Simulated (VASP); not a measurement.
Here is a VASP 6.6.1 calculation.

Contents of INCAR:

```
SYSTEM = GaSb
PREC = Accurate ; ENCUT = 400
EDIFF = 1E-6 ; ISMEAR = 0
SIGMA = 0.05 ; LREAL = .False.
LASPH = .True. ; NELM = 120
ALGO = Normal ; ISIF = 2
LWAVE = .False. ; LCHARG = .False.
LDIPOL = .True. ; IDIPOL = 3
DIPOL = 0.5 0.5 0.368 ; GGA = PE
IVDW = 12 ; NBANDS = 26
GGA_COMPAT = .False. ; NELMDL = -8
```

KPOINTS

```
Automatic mesh
0
Gamma
  6 6 1
  0 0 0
```

File POSCAR:

```
GaSb
1.0
    4.3491655765      0.0000000000      0.0000000000
   -2.1745827882      3.7664878745      0.0000000000
    0.0000000000      0.0000000000     18.9102903910
Ga Sb
2 2
Direct
    0.3333333333      0.6666666667      0.2752546411
    0.5000000000      1.0000000000      0.4976280214
    0.6666666667      0.3333333333      0.2379656741
    0.8333333333      0.6666666667      0.4603390543
```

Potentials or basis: VASP PAW PBE potentials, release 64 (Ga_d, Sb).

Run with:

```bash
$ cat potpaw_PBE.64/Ga_d/POTCAR potpaw_PBE.64/Sb/POTCAR > POTCAR
$ mpirun -np 1 vasp_std > vasp.out
```

What does it give for the band gap on the k mesh?

0.43 eV, indirect (least direct gap 0.56 eV).

What does it give for the dispersion energy per atom?

-0.201 eV.

Estimate the largest force.

0.183 eV/Å.

Forces on the atoms (eV/Å):
```
Ga   0.000  0.060  0.148
Ga   0.000 -0.050  0.068
Sb   0.000 -0.131 -0.080
Sb   0.000  0.122 -0.136
```

Caveat: spin-orbit coupling is left out, which moves the levels of the heavy elements.

Timing: the PBE+D3(BJ) single point behind this (4 atoms in its input) took 2.1 min (wall time) on one MPI rank of Intel Xeon Platinum 8259CL (Skylake/Cascade Lake). The host was shared with other jobs, which can slow a run.
